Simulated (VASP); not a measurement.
# MgS (I4/mmm) in VASP: further runs

Runs on MgS. Level: PBE. Tasks: single point.

All numbers are computed with VASP 6.6.1; they aren't measurements. Logs are shortened: lines on timing, memory, paths and dates and some standing lists are left out, and cuts for length are marked.

### 1 The cell of the first run

It takes space group I4/mmm (No. 139, tetragonal). The conventional cell has a = 3.679 Å, b = 3.679 Å, c = 5.333 Å, α = 90.00°, β = 90.00°, γ = 90.00°. Within 3.4 Å of Mg (site symmetry 4/mmm) lie 6 S at 2.60 to 2.67 Å. Within 3.4 Å of S (site symmetry 4/mmm) lie 6 Mg at 2.60 to 2.67 Å.

### 2 Single point, PBE (strain +0.000 along x and y, +0.025 along z)

INCAR reads:

```
SYSTEM = MgS
ALGO     = Normal         ! electronic algorithm
EDIFF    = 1E-6           ! SCF threshold, eV
ENCUT    = 600            ! plane-wave cutoff, eV
GGA      = PE             ! functional
GGA_COMPAT= .FALSE.      
ISIF     = 2              ! what is computed and relaxed
ISMEAR   = 0              ! smearing method
LASPH    = .TRUE.         ! aspherical terms in the spheres
LCHARG   = .FALSE.        ! write CHGCAR
LREAL    = .FALSE.        ! projectors in reciprocal space
LWAVE    = .FALSE.        ! write WAVECAR
NBANDS   = 11             ! bands
NELM     = 120            ! most SCF steps
PREC     = Accurate       ! precision mode
SIGMA    = 0.05           ! smearing width, eV
```

KPOINTS reads:

```
k-points
0
G
  8 8 8
  0 0 0
```

POSCAR reads:

```
MgS
1.0
    0.0000000000      2.6016500000      2.6666912500
    2.6016500000      0.0000000000      2.6666912500
    2.6016500000      2.6016500000      0.0000000000
Mg S
1 1
Direct
    0.0000000000      0.0000000000      0.0000000000
    0.5000000000      0.5000000000      0.5000000000
```

Potentials or basis: VASP PAW PBE potentials, release 64 (Mg, S).

Command:

```bash
$ cat potpaw_PBE.64/Mg/POTCAR potpaw_PBE.64/S/POTCAR > POTCAR
$ mpirun -np 1 vasp_std > vasp.out
```

OUTCAR:

```text
SYSTEM = MgS
   EDIFF = 1E-6
   ENCUT = 600
   GGA = PE
   ISIF = 2
   ISMEAR = 0
   LASPH = .TRUE.
   LREAL = .FALSE.
   NELM = 120
   PREC = Accurate

 ion  position               nearest neighbor table
   1  0.000  0.000  0.000-   2 2.60   2 2.60   2 2.60   2 2.60   2 2.67   2 2.67
   2  0.500  0.500  0.500-   1 2.60   1 2.60   1 2.60   1 2.60   1 2.67   1 2.67

  LATTYP: Found a body centered tetragonal cell.
 ALAT       =     3.6792887145
 C/A-ratio  =     1.4495689014

  Lattice vectors:

 A1 = (  -2.6016500000,   0.0000000000,   2.6666912500)
 A2 = (   2.6016500000,   0.0000000000,   2.6666912500)
 A3 = (   0.0000000000,   2.6016500000,  -2.6666912500)

Analysis of symmetry for initial positions (statically):
=====================================================================
 Subroutine PRICEL returns:
 Original cell was already a primitive cell.

 Routine SETGRP: Setting up the symmetry group for a
 body centered tetragonal supercell.

 Subroutine GETGRP returns: Found 16 space group operations
 (whereof 16 operations were pure point group operations)
 out of a pool of 16 trial point group operations.

The static configuration has the point symmetry D_4h.

Analysis of symmetry for dynamics (positions and initial velocities):
=====================================================================
 Subroutine PRICEL returns:
 Original cell was already a primitive cell.

 Routine SETGRP: Setting up the symmetry group for a
 body centered tetragonal supercell.

 Subroutine GETGRP returns: Found 16 space group operations
 (whereof 16 operations were pure point group operations)
 out of a pool of 16 trial point group operations.

The dynamic configuration has the point symmetry D_4h.

 Subroutine INISYM returns: Found 16 space group operations
 (whereof 16 operations are pure point group operations),
 and found     1 'primitive' translations

----------------------------------------------------------------------------------------

                                     Primitive cell

  volume of cell :      36.0994

  direct lattice vectors                    reciprocal lattice vectors
     0.000000000  2.601650000  2.666691250    -0.192185728  0.192185728  0.187498272
     2.601650000  0.000000000  2.666691250     0.192185728 -0.192185728  0.187498272
     2.601650000  2.601650000  0.000000000     0.192185728  0.192185728 -0.187498272

  length of vectors
     3.725563708  3.725563708  3.679288715     0.330191324  0.330191324  0.330191324

  position of ions in fractional coordinates (direct lattice)
     0.000000000  0.000000000  0.000000000
     0.500000000  0.500000000  0.500000000

  ion indices of the primitive-cell ions
   primitive index   ion index
                 1           1
                 2           2

----------------------------------------------------------------------------------------

 KPOINTS: k-points

Automatic generation of k-mesh.
 Grid dimensions read from file:
 generate k-points for:    8    8    8

 Generating k-lattice:

  Cartesian coordinates                     Fractional coordinates (reciprocal lattice)
    -0.024023216  0.024023216  0.023437284     0.125000000  0.000000000  0.000000000
     0.024023216 -0.024023216  0.023437284     0.000000000  0.125000000  0.000000000
     0.024023216  0.024023216 -0.023437284     0.000000000  0.000000000  0.125000000

  Length of vectors
     0.041273915  0.041273915  0.041273915

  Shift w.r.t. Gamma in fractional coordinates (k-lattice)
     0.000000000  0.000000000  0.000000000

 Subroutine IBZKPT returns following result:
 ===========================================

 Found     59 irreducible k-points:

 Following reciprocal coordinates:
            Coordinates               Weight
  0.000000  0.000000  0.000000      1.000000
  0.125000  0.000000  0.000000      8.000000
  0.250000  0.000000  0.000000      8.000000
  0.375000  0.000000  0.000000      8.000000
  0.500000  0.000000  0.000000      4.000000
  0.125000  0.125000  0.000000      2.000000
[... 16 lines left out ...]
  0.250000  0.000000  0.125000     16.000000
  0.375000  0.000000  0.125000     16.000000
 [... further k-points ...]
   k-points           NKPTS =     59   k-points in BZ     NKDIM =     59   number of bands    NBANDS=     11
   number of dos      NEDOS =    301   number of ions     NIONS =      2
   total plane-waves  NPLWV =  27000
   dimension x,y,z NGX =    30 NGY =   30 NGZ =   30
   dimension x,y,z NGXF=    60 NGYF=   60 NGZF=   60
   ions per type =               1   1
   NGX,Y,Z   is equivalent  to a cutoff of  13.39, 13.39, 13.56 a.u.
   NGXF,Y,Z  is equivalent  to a cutoff of  26.77, 26.77, 27.11 a.u.
 SYSTEM =  MgS
   PREC   = accura    normal or accurate (medium, high low for compatibility)
   ISTART =      0    job   : 0-new  1-cont  2-samecut
   ICHARG =      2    charge: 1-file 2-atom 10-const
   ISPIN  =      1    spin polarized calculation?
   LNONCOLLINEAR =      F non collinear calculations
   LSORBIT =      F    spin-orbit coupling
   LASPH  =      T    aspherical Exc in radial PAW
   ENCUT  =  600.0 eV  44.10 Ry    6.64 a.u.   7.44  7.44  7.35*2*pi/ulx,y,z
   NELM   =    120;   NELMIN=  2; NELMDL= -5     # of ELM steps
   EDIFF  = 0.1E-05   stopping-criterion for ELM
   LREAL  =      F    real-space projection
[... 7 lines left out ...]
   TEBEG  =    0.0;   TEEND  =   0.0 temperature during run
   PSTRESS=    0.0 pullay stress
   NELECT =       8.0000    total number of electrons
   NUPDOWN=      -1.0000    fix difference up-down
   EMIN   =  10.00;   EMAX   =-10.00  energy-range for DOS
   EFERMI =   0.00;   METHOD = LEGACY
   ISMEAR =     0;   SIGMA  =   0.05  broadening in eV -4-tet -1-fermi 0-gaus
   EFERMI_NEDOS =   21; number of points for ismear=-14 and -15
   IALGO  =     38    algorithm
   IMIX   =      4    mixing-type and parameters
     AMIX     =   0.40;   BMIX     =  1.00
     AMIX_MAG =   1.60;   BMIX_MAG =  1.00
  volume/ion in A,a.u.               =      18.05       121.81
  Fermi-wavevector in a.u.,A,eV,Ry     =   0.990691  1.872134 13.353679  0.981468
  Thomas-Fermi vector in A             =   2.122379
   LORBIT       =      0    0 simple, 1 ext, 2 COOP (PROOUT), +10 PAW based schemes
   GGA     = PE    functional components
   LHFCALC =     F    Hartree Fock is set to
   AEXX    =    0.0000 exact exchange contribution
   IVDW    =     0    specifies the selected vdW correction
   LEPSILON=     F    determine dielectric tensor
   LRPA    =     F    only Hartree local field effects (RPA)
 non-spin polarized calculation
 Gauss-broadening in eV      SIGMA  =   0.05
  energy-cutoff  :      600.00
  volume of cell :       36.10
 maximum number of plane-waves:      1243
 NGX is ok and might be reduce to    30

 number of electron       7.9999999 magnetization

 Free energy of the ion-electron system (eV)
  ---------------------------------------------------
  ext. energy  EPLUGINS =         0.00000000
  ---------------------------------------------------
  free energy    TOTEN  =        -8.49791045 eV

  energy without entropy =       -8.49791045  energy(sigma->0) =       -8.49791045

 E-fermi :   3.8663     XC(G=0):  -9.5859

 val. band max:        3.5740371616   @ k =   0.0000   0.0000   0.0000
 cond. band min:       6.1924455121   @ k =   0.5000   0.0000   0.5000
 fundamental gap:      2.6184083504
 Fermi energy:         3.8662526621

 k-point     1 :       0.0000    0.0000    0.0000
  band No.  band energies     occupation
      1      -9.0227      2.00000
      2       3.4719      2.00000
      3       3.4719      2.00000
      4       3.5740      2.00000
      5       7.0258      0.00000
      6      11.3115      0.00000
      7      11.5636      0.00000
      8      11.5636      0.00000
      9      13.6568      0.00000
     10      13.9936      0.00000
     11      15.9922      0.00000

 k-point     2 :       0.1250    0.0000    0.0000
  band No.  band energies     occupation
      1      -8.8777      2.00000
      2       2.4714      2.00000
      3       3.3883      2.00000
      4       3.4347      2.00000
      5       7.8371      0.00000
      6      11.1328      0.00000
      7      11.6156      0.00000
      8      11.8122      0.00000
      9      13.0533      0.00000
     10      13.2997      0.00000
     11      16.0053      0.00000

 k-point     3 :       0.2500    0.0000    0.0000
  band No.  band energies     occupation
      1      -8.4865      2.00000
      2       0.7593      2.00000
      3       3.1972      2.00000
      4       3.2044      2.00000
      5       8.3699      0.00000
      6      11.1511      0.00000
      7      11.4449      0.00000
      8      11.6792      0.00000
      9      13.7396      0.00000
     10      13.7721      0.00000
     11      15.2449      0.00000

 k-point     4 :       0.3750    0.0000    0.0000
  band No.  band energies     occupation
      1      -8.0126      2.00000
      2      -0.6371      2.00000
      3       2.9893      2.00000
      4       3.0412      2.00000
      5       8.1430      0.00000
      6      10.5076      0.00000
      7      10.7654      0.00000
      8      13.0126      0.00000
      9      14.9784      0.00000
     10      15.6458      0.00000
     11      15.7343      0.00000
[... 239 lines left out ...]
 k-point    22 :       0.1250    0.0000    0.1250
  band No.  band energies     occupation
      1      -8.8260      2.00000
      2       2.4770      2.00000
      3       3.1348      2.00000
      4       3.2657      2.00000
      5       8.1696      0.00000
      6      10.5808      0.00000
      7      12.0123      0.00000
      8      12.0881      0.00000
      9      12.1333      0.00000
     10      14.0030      0.00000
     11      16.6548      0.00000

 k-point    23 :       0.2500    0.0000    0.1250
  band No.  band energies     occupation
      1      -8.5147      2.00000
      2       1.2074      2.00000
      3       2.8938      2.00000
      4       3.0022      2.00000
      5       8.8601      0.00000
      6      10.3242      0.00000
      7      10.9655      0.00000
      8      12.1886      0.00000
      9      13.1997      0.00000
     10      14.4835      0.00000
     11      16.6318      0.00000

 k-point    24 :       0.3750    0.0000    0.1250
  band No.  band energies     occupation
      1      -8.0615      2.00000
      2      -0.1731      2.00000
      3       2.6492      2.00000
      4       2.7348      2.00000
      5       8.7058      0.00000
      6      10.1453      0.00000
      7      11.4518      0.00000
      8      11.7100      0.00000
      9      14.6973      0.00000
     10      16.2715      0.00000
     11      16.3970      0.00000

 [... further k-points ...]

------------------------ aborting loop because EDIFF is reached ----------------------------------------

  FORCE on cell =-STRESS in cart. coord.  units (eV):
  Direction    XX          YY          ZZ          XY          YZ          ZX
  --------------------------------------------------------------------------------------
  -------------------------------------------------------------------------------------
  Total       -0.0316995     -0.0316995     -0.5209161      0.0000000      0.0000000     -0.0000000
  in kB       -1.4068969     -1.4068969    -23.1194729      0.0000000      0.0000000     -0.0000000
  external PRESSURE =      -8.6444222 kB  Pullay stress =       0.0000000 kB

 VOLUME and BASIS-vectors are now :
 -----------------------------------------------------------------------------
  energy-cutoff  :      600.00
  volume of cell :       36.10
      direct lattice vectors                 reciprocal lattice vectors
     0.000000000  2.601650000  2.666691250    -0.192185728  0.192185728  0.187498272
     2.601650000  0.000000000  2.666691250     0.192185728 -0.192185728  0.187498272
     2.601650000  2.601650000  0.000000000     0.192185728  0.192185728 -0.187498272

 POSITION                                       TOTAL-FORCE (eV/Angst)
 -----------------------------------------------------------------------------------
      0.00000      0.00000      0.00000         0.000000      0.000000     -0.000000
      2.60165      2.60165      2.66669        -0.000000     -0.000000      0.000000
 -----------------------------------------------------------------------------------
    total drift:                               -0.000000     -0.000000      0.000000

  FREE ENERGIE OF THE ION-ELECTRON SYSTEM (eV)
  ---------------------------------------------------
  free  energy   TOTEN  =        -8.4979104499 eV

  energy  without entropy=       -8.4979104499  energy(sigma->0) =       -8.49791045
```

Wall time 17 s (1 thread of Intel Xeon 8259CL, shared host); peak memory 0.19 GiB.

What came out:

```yaml
Free_energy: -8.4979 eV
Pressure: -0.9 GPa
Band_gap_on_the_k_mesh: 2.62 eV (least direct gap 3.45 eV)
```

Stress tensor (GPa, compression positive):
```
-0.14  0.00  0.00
 0.00 -0.14  0.00
 0.00  0.00 -2.31
```

Caveat: the cell differs from its parent crystal (strain +0.000 along x and y, +0.025 along z).

### 3 Single point, PBE (strain +0.025 along x and y, +0.000 along z)

INCAR reads:

```
PREC     = Accurate       # precision mode
ENCUT    = 600            # plane-wave cutoff, eV
EDIFF    = 1E-6           # SCF threshold, eV
ISMEAR   = 0              # smearing method
SIGMA    = 0.05           # smearing width, eV
LREAL    = False          # projectors in reciprocal space
LASPH    = True           # aspherical terms in the spheres
NELM     = 120            # most SCF steps
ALGO     = Normal         # electronic algorithm
ISIF     = 2              # what is computed and relaxed
LWAVE    = False          # write WAVECAR
LCHARG   = False          # write CHGCAR
GGA      = PE             # functional
NBANDS   = 11             # bands
GGA_COMPAT= False
```

KPOINTS reads:

```
regular mesh
0
Gamma
  8 8 8
```

POSCAR reads:

```
MgS
1.0
    0.0000000000      2.6666912500      2.6016500000
    2.6666912500      0.0000000000      2.6016500000
    2.6666912500      2.6666912500      0.0000000000
Mg S
1 1
Direct
    0.0000000000      0.0000000000      0.0000000000
    0.5000000000      0.5000000000      0.5000000000
```

Potentials or basis: VASP PAW PBE potentials, release 64 (Mg, S).

Command:

```bash
$ cat potpaw_PBE.64/Mg/POTCAR potpaw_PBE.64/S/POTCAR > POTCAR
$ mpirun -np 1 vasp_std > vasp.out
```

Wall time 21 s (1 thread of Intel Xeon 8259CL, shared host); peak memory 0.18 GiB.

The run converged. Its results:

```
Free energy            : -8.4881 eV
Pressure               : -2.5 GPa
Band gap on the k mesh : 2.56 eV (least direct gap 3.30 eV)
```

Stress tensor (GPa, compression positive):
```
-3.20  0.00  0.00
 0.00 -3.20  0.00
 0.00  0.00 -1.18
```

Levels at points of the mesh, in eV from the valence-band top:
```
           k point  band 1  band 2  band 3  band 4  band 5  band 6  band 7  band 8  band 9
(0.00, 0.00, 0.00)  -12.43   -0.11    0.00    0.00    3.30    7.87    7.87    8.11   10.09
(0.50, 0.00, 0.00)  -11.25   -4.61   -0.60   -0.54    4.43    6.68    6.95    9.54   11.85
(0.50, 0.50, 0.00)  -10.86   -3.96   -1.68   -1.68    2.56    4.45   11.66   12.68   12.73
(0.50, 0.00, 0.50)  -10.94   -3.98   -1.68   -1.47    2.67    4.53   11.40   12.56   12.60
```

Caveat: the cell differs from its parent crystal (strain +0.025 along x and y, +0.000 along z).
